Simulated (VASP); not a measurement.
# Mn3AlN4 (I-42m) in VASP: single point with PBE

Aim: the single point of Mn3AlN4 with PBE.

Everything below comes from runs of VASP 6.6.1. Logs are shortened: lines on timing, memory, paths and dates and some standing lists are left out, and cuts for length are marked.

### Step 1. The cell of the first run

Symmetry: I-42m, No. 121, tetragonal system. Conventional cell: a = 4.306 Å, b = 4.306 Å, c = 8.580 Å, α = 90.00°, β = 90.00°, γ = 90.00°. Within 2.5 Å of Mn (site symmetry -4) lie 4 N at 1.85 Å. Mn (site symmetry -42m) has 4 N at 1.85 Å within 2.5 Å. Al (site symmetry -42m) has 4 N at 1.90 Å within 2.5 Å. N (site symmetry m) has 3 Mn at 1.85 Å and 1 Al at 1.90 Å within 2.5 Å.

### Step 2. Single point, PBE

The input, INCAR:

```
SYSTEM = Mn3AlN4
ALGO = Normal
EDIFF = 1E-6
ENCUT = 520
GGA = PE
ISIF = 2
ISMEAR = 0
LASPH = .True.
LCHARG = .True.
LELF = .True.
LREAL = .False.
LVHAR = .True.
LWAVE = .False.
NBANDS = 41
NELM = 80
PREC = Accurate
SIGMA = 0.1
```

The input, KPOINTS:

```
k-points
0
Gamma
  10 10 10
  0 0 0
```

The input, POSCAR:

```
Mn3AlN4
1.0
   -2.1528589148      2.1528589148      4.2901371911
    2.1528589148     -2.1528589148      4.2901371911
    2.1528589148      2.1528589148     -4.2901371911
Mn Al N
3 1 4
Direct
    0.2500000000      0.7500000000      0.5000000000
    0.7500000000      0.2500000000      0.5000000000
    0.5000000000      0.5000000000      0.0000000000
    0.0000000000      0.0000000000      0.0000000000
    0.3821686507      0.8732307676      0.0000000000
    0.8732307676      0.3821686507      0.0000000000
    0.1267692324      0.1267692324      0.5089378832
    0.6178313493      0.6178313493      0.4910621168
```

Potentials or basis: VASP PAW PBE potentials, release 64 (Mn_pv, Al, N).

On the command line:

```
$ cat potpaw_PBE.64/Mn_pv/POTCAR potpaw_PBE.64/Al/POTCAR potpaw_PBE.64/N/POTCAR > POTCAR
$ mpirun -np 1 vasp_std > vasp.out
```

OUTCAR:

```text
SYSTEM = Mn3AlN4
   EDIFF = 1E-6
   ENCUT = 520
   GGA = PE
   ISIF = 2
   ISMEAR = 0
   LASPH = .True.
   LREAL = .False.
   NELM = 80
   PREC = Accurate

 ion  position               nearest neighbor table
   1  0.250  0.750  0.500-   7 1.85   5 1.85   6 1.85   8 1.85   4 3.04   3 3.04   3 3.04   3 3.04
                             4 3.04   4 3.04   4 3.04   3 3.04   2 3.04   2 3.04   2 3.04   2 3.04
   2  0.750  0.250  0.500-   7 1.85   6 1.85   5 1.85   8 1.85   3 3.04   4 3.04   3 3.04   3 3.04
                             4 3.04   4 3.04   3 3.04   4 3.04   1 3.04   1 3.04   1 3.04   1 3.04
   3  0.500  0.500  0.000-   8 1.85   6 1.85   5 1.85   7 1.85   1 3.04   2 3.04   1 3.04   2 3.04
                             1 3.04   2 3.04   1 3.04   2 3.04   4 3.04   4 3.04   4 3.04   4 3.04
   4  0.000  0.000  0.000-   5 1.90   6 1.90   8 1.90   7 1.90   2 3.04   1 3.04   2 3.04   1 3.04
                             2 3.04   1 3.04   2 3.04   1 3.04   3 3.04   3 3.04   3 3.04   3 3.04
   5  0.382  0.873  0.000-   2 1.85   1 1.85   3 1.85   4 1.90
   6  0.873  0.382  0.000-   1 1.85   2 1.85   3 1.85   4 1.90
   7  0.127  0.127  0.509-   1 1.85   2 1.85   3 1.85   4 1.90
   8  0.618  0.618  0.491-   1 1.85   2 1.85   3 1.85   4 1.90

  LATTYP: Found a body centered tetragonal cell.
 ALAT       =     4.3057178296
 C/A-ratio  =     1.9927628149

  Lattice vectors:

 A1 = (  -2.1528589148,   2.1528589148,   4.2901371911)
 A2 = (   2.1528589148,  -2.1528589148,   4.2901371911)
 A3 = (   2.1528589148,   2.1528589148,  -4.2901371911)

Analysis of symmetry for initial positions (statically):
=====================================================================
 Subroutine PRICEL returns:
 Original cell was already a primitive cell.

 Routine SETGRP: Setting up the symmetry group for a
 body centered tetragonal supercell.

 Subroutine GETGRP returns: Found  8 space group operations
 (whereof  8 operations were pure point group operations)
 out of a pool of 16 trial point group operations.

The static configuration has the point symmetry D_2d.

Analysis of symmetry for dynamics (positions and initial velocities):
=====================================================================
 Subroutine PRICEL returns:
 Original cell was already a primitive cell.

 Routine SETGRP: Setting up the symmetry group for a
 body centered tetragonal supercell.

 Subroutine GETGRP returns: Found  8 space group operations
 (whereof  8 operations were pure point group operations)
 out of a pool of 16 trial point group operations.

The dynamic configuration has the point symmetry D_2d.

 Subroutine INISYM returns: Found  8 space group operations
 (whereof  8 operations are pure point group operations),
 and found     1 'primitive' translations

----------------------------------------------------------------------------------------

                                     Primitive cell

  volume of cell :      79.5357

  direct lattice vectors                    reciprocal lattice vectors
    -2.152858915  2.152858915  4.290137191     0.000000000  0.232249311  0.116546389
     2.152858915 -2.152858915  4.290137191     0.232249311  0.000000000  0.116546389
     2.152858915  2.152858915 -4.290137191     0.232249311  0.232249311  0.000000000

  length of vectors
     5.260691982  5.260691982  5.260691982     0.259851503  0.259851503  0.328450126

  position of ions in fractional coordinates (direct lattice)
     0.250000000  0.750000000  0.500000000
     0.750000000  0.250000000  0.500000000
     0.500000000  0.500000000  0.000000000
     0.000000000  0.000000000  0.000000000
     0.382168651  0.873230768  0.000000000
     0.873230768  0.382168651  0.000000000
     0.126769232  0.126769232  0.508937883
     0.617831349  0.617831349  0.491062117

  ion indices of the primitive-cell ions
   primitive index   ion index
                 1           1
                 2           2
                 3           3
                 4           4
                 5           5
                 6           6
                 7           7
                 8           8

----------------------------------------------------------------------------------------

 KPOINTS: k-points

Automatic generation of k-mesh.
 Grid dimensions read from file:
 generate k-points for:   10   10   10

 Generating k-lattice:

  Cartesian coordinates                     Fractional coordinates (reciprocal lattice)
     0.000000000  0.023224931  0.011654639     0.100000000 -0.000000000  0.000000000
     0.023224931  0.000000000  0.011654639    -0.000000000  0.100000000  0.000000000
     0.023224931  0.023224931  0.000000000     0.000000000  0.000000000  0.100000000

  Length of vectors
     0.025985150  0.025985150  0.032845013

  Shift w.r.t. Gamma in fractional coordinates (k-lattice)
     0.000000000  0.000000000  0.000000000

 Subroutine IBZKPT returns following result:
 ===========================================

 Found    102 irreducible k-points:

 Following reciprocal coordinates:
            Coordinates               Weight
  0.000000  0.000000  0.000000      1.000000
  0.100000 -0.000000  0.000000      8.000000
  0.200000 -0.000000  0.000000      8.000000
  0.300000  0.000000  0.000000      8.000000
  0.400000  0.000000  0.000000      8.000000
  0.500000  0.000000  0.000000      4.000000
[... 16 lines left out ...]
  0.300000  0.300000  0.000000      8.000000
  0.400000  0.300000  0.000000     16.000000
 [... further k-points ...]
   k-points           NKPTS =    102   k-points in BZ     NKDIM =    102   number of bands    NBANDS=     41
   number of dos      NEDOS =    301   number of ions     NIONS =      8
   total plane-waves  NPLWV =  64000
   dimension x,y,z NGX =    40 NGY =   40 NGZ =   40
   dimension x,y,z NGXF=    80 NGYF=   80 NGZF=   80
   ions per type =               3   1   4
   NGX,Y,Z   is equivalent  to a cutoff of  12.64, 12.64, 12.64 a.u.
   NGXF,Y,Z  is equivalent  to a cutoff of  25.28, 25.28, 25.28 a.u.
 SYSTEM =  Mn3AlN4
   PREC   = accura    normal or accurate (medium, high low for compatibility)
   ISTART =      0    job   : 0-new  1-cont  2-samecut
   ICHARG =      2    charge: 1-file 2-atom 10-const
   ISPIN  =      1    spin polarized calculation?
   LNONCOLLINEAR =      F non collinear calculations
   LSORBIT =      F    spin-orbit coupling
   LASPH  =      T    aspherical Exc in radial PAW
   ENCUT  =  520.0 eV  38.22 Ry    6.18 a.u.   9.78  9.78  9.78*2*pi/ulx,y,z
   NELM   =     80;   NELMIN=  2; NELMDL= -5     # of ELM steps
   EDIFF  = 0.1E-05   stopping-criterion for ELM
   LREAL  =      F    real-space projection
   EDIFFG = 0.1E-04   stopping-criterion for IOM
   NSW    =      0    number of steps for IOM
   IBRION =     -1    ionic relax: 0-MD 1-quasi-New 2-CG
   NFREE  =      0    steps in history (QN), initial steepest desc. (CG)
   ISIF   =      2    stress and relaxation
   ISYM   =      2    0-nonsym 1-usesym 2-fastsym
   POTIM  = 0.5000    time-step for ionic-motion
   TEBEG  =    0.0;   TEEND  =   0.0 temperature during run
   PSTRESS=    0.0 pullay stress
   NELECT =      62.0000    total number of electrons
   NUPDOWN=      -1.0000    fix difference up-down
   EMIN   =  10.00;   EMAX   =-10.00  energy-range for DOS
   EFERMI =   0.00;   METHOD = LEGACY
   ISMEAR =     0;   SIGMA  =   0.10  broadening in eV -4-tet -1-fermi 0-gaus
   EFERMI_NEDOS =   21; number of points for ismear=-14 and -15
   IALGO  =     38    algorithm
   IMIX   =      4    mixing-type and parameters
     AMIX     =   0.40;   BMIX     =  1.00
     AMIX_MAG =   1.60;   BMIX_MAG =  1.00
  volume/ion in A,a.u.               =       9.94        67.09
  Fermi-wavevector in a.u.,A,eV,Ry     =   1.506669  2.847192 30.885940  2.270053
  Thomas-Fermi vector in A             =   2.617356
   LORBIT       =      0    0 simple, 1 ext, 2 COOP (PROOUT), +10 PAW based schemes
   GGA     = PE    functional components
   LHFCALC =     F    Hartree Fock is set to
   AEXX    =    0.0000 exact exchange contribution
   IVDW    =     0    specifies the selected vdW correction
   LEPSILON=     F    determine dielectric tensor
   LRPA    =     F    only Hartree local field effects (RPA)
 non-spin polarized calculation
 Gauss-broadening in eV      SIGMA  =   0.10
  energy-cutoff  :      520.00
  volume of cell :       79.54
 maximum number of plane-waves:      2170
   NGX = 19   NGY = 19   NGZ = 19

 number of electron      61.9999978 magnetization

 Free energy of the ion-electron system (eV)
  ---------------------------------------------------
  ext. energy  EPLUGINS =         0.00000000
  ---------------------------------------------------
  free energy    TOTEN  =       -67.35099752 eV

  energy without entropy =      -67.32696800  energy(sigma->0) =      -67.33898276

 E-fermi :   8.2144     XC(G=0): -12.1471

 val. band max:        8.1932412622   @ k =   0.5000   0.2000   0.0000
 cond. band min:       8.2145020823   @ k =   0.4000   0.1000   0.1000
 fundamental gap:      0.0212608201
 Fermi energy:         8.2143731872

 k-point     1 :       0.0000    0.0000    0.0000
  band No.  band energies     occupation
      1     -40.1620      2.00000
      2     -40.1216      2.00000
      3     -40.1216      2.00000
      4     -40.0819      2.00000
      5     -40.0805      2.00000
      6     -40.0805      2.00000
[... 33 lines left out ...]
     40      11.7530      0.00000
     41      11.7530      0.00000

 k-point     2 :       0.1000   -0.0000    0.0000
  band No.  band energies     occupation
      1     -40.1615      2.00000
      2     -40.1206      2.00000
      3     -40.1199      2.00000
      4     -40.0869      2.00000
      5     -40.0809      2.00000
      6     -40.0755      2.00000
[... 33 lines left out ...]
     40      11.7068      0.00000
     41      11.8363      0.00000

 k-point     3 :       0.2000   -0.0000    0.0000
  band No.  band energies     occupation
      1     -40.1598      2.00000
      2     -40.1180      2.00000
      3     -40.1158      2.00000
      4     -40.0908      2.00000
      5     -40.0819      2.00000
      6     -40.0720      2.00000
[... 33 lines left out ...]
     40      11.6614      0.00000
     41      12.1899      0.00000

 k-point     4 :       0.3000    0.0000    0.0000
  band No.  band energies     occupation
      1     -40.1570      2.00000
      2     -40.1143      2.00000
      3     -40.1110      2.00000
      4     -40.0915      2.00000
      5     -40.0840      2.00000
      6     -40.0774      2.00000
[... 825 lines left out ...]
     40      11.6054      0.00000
     41      12.4980      0.00000

 k-point    23 :       0.3000    0.3000    0.0000
  band No.  band energies     occupation
      1     -40.1570      2.00000
      2     -40.1254      2.00000
      3     -40.1016      2.00000
      4     -40.1010      2.00000
      5     -40.0861      2.00000
      6     -40.0789      2.00000
[... 33 lines left out ...]
     40      11.3133      0.00000
     41      13.9867      0.00000

 k-point    24 :       0.4000    0.3000    0.0000
  band No.  band energies     occupation
      1     -40.1589      2.00000
      2     -40.1253      2.00000
      3     -40.1079      2.00000
      4     -40.0978      2.00000
      5     -40.0886      2.00000
      6     -40.0732      2.00000
[... 33 lines left out ...]
     40      11.2152      0.00000
     41      14.3856      0.00000

 [... further k-points ...]

------------------------ aborting loop because EDIFF is reached ----------------------------------------

  FORCE on cell =-STRESS in cart. coord.  units (eV):
  Direction    XX          YY          ZZ          XY          YZ          ZX
  --------------------------------------------------------------------------------------
  -------------------------------------------------------------------------------------
  Total        0.2440822      0.2440822      0.2371869      0.0000000     -0.0000000      0.0000000
  in kB        4.9168215      4.9168215      4.7779212      0.0000000     -0.0000000      0.0000000
  external PRESSURE =       4.8705214 kB  Pullay stress =       0.0000000 kB

 VOLUME and BASIS-vectors are now :
 -----------------------------------------------------------------------------
  energy-cutoff  :      520.00
  volume of cell :       79.54
      direct lattice vectors                 reciprocal lattice vectors
    -2.152858915  2.152858915  4.290137191     0.000000000  0.232249311  0.116546389
     2.152858915 -2.152858915  4.290137191     0.232249311  0.000000000  0.116546389
     2.152858915  2.152858915 -4.290137191     0.232249311  0.232249311  0.000000000

 POSITION                                       TOTAL-FORCE (eV/Angst)
 -----------------------------------------------------------------------------------
      2.15286     -0.00000      2.14507        -0.000000     -0.000000      0.000000
     -0.00000      2.15286      2.14507        -0.000000     -0.000000      0.000000
      0.00000      0.00000      4.29014        -0.000000     -0.000000      0.000000
      0.00000      0.00000      0.00000        -0.000000     -0.000000      0.000000
      1.05719     -1.05719      5.38584         0.031832     -0.031832     -0.032175
     -1.05719      1.05719      5.38584        -0.031832      0.031832     -0.032175
      1.09567      1.09567     -1.09570        -0.031832     -0.031832      0.032175
      1.05719      1.05719      3.19444         0.031832      0.031832      0.032175
 -----------------------------------------------------------------------------------
    total drift:                                0.000002      0.000002      0.000005

  FREE ENERGIE OF THE ION-ELECTRON SYSTEM (eV)
  ---------------------------------------------------
  free  energy   TOTEN  =       -67.3509975193 eV

  energy  without entropy=      -67.3269680019  energy(sigma->0) =      -67.33898276
```

Run time: 7.3 min. Hardware: 1 thread of Intel Xeon Platinum 8488C (Sapphire Rapids), shared host; peak memory 0.43 GiB.

What came out:

```yaml
Free_energy: -67.3510 eV
Pressure: 0.5 GPa
Largest_force: 0.055 eV/Å
Band_gap_on_the_k_mesh: zero (bands 31 and 32 overlap by 0.06 eV)
```

Forces on the atoms (eV/Å):
```
Mn   0.000  0.000  0.000
Mn   0.000  0.000  0.000
Mn   0.000  0.000  0.000
Al   0.000  0.000  0.000
N    0.032 -0.032 -0.032
N   -0.032  0.032 -0.032
N   -0.032 -0.032  0.032
N    0.032  0.032  0.032
```

Levels at points of the mesh, in eV from the Fermi level:
| k point | band 27 | band 28 | band 29 | band 30 | band 31 | band 32 | band 33 | band 34 | band 35 | band 36 |
| --- | --- | --- | --- | --- | --- | --- | --- | --- | --- | --- |
| (0.00, 0.00, 0.00) | -1.40 | -1.40 | -0.74 | -0.40 | -0.34 | 0.18 | 0.31 | 0.98 | 0.98 | 1.04 |
| (0.50, 0.00, 0.00) | -1.07 | -0.60 | -0.51 | -0.35 | -0.29 | 0.11 | 0.44 | 1.44 | 1.71 | 1.87 |
| (0.50, 0.50, 0.00) | -0.65 | -0.49 | -0.34 | -0.32 | -0.08 | 0.20 | 0.96 | 0.96 | 1.59 | 2.17 |
| (0.50, 0.50, 0.50) | -1.18 | -1.14 | -0.96 | -0.36 | -0.08 | 0.27 | 0.42 | 0.97 | 1.68 | 1.68 |

Caveat: the run has no spin polarisation. With open d or f shells a metallic result of PBE can be an artefact of self-interaction; +U or a hybrid may open a gap.
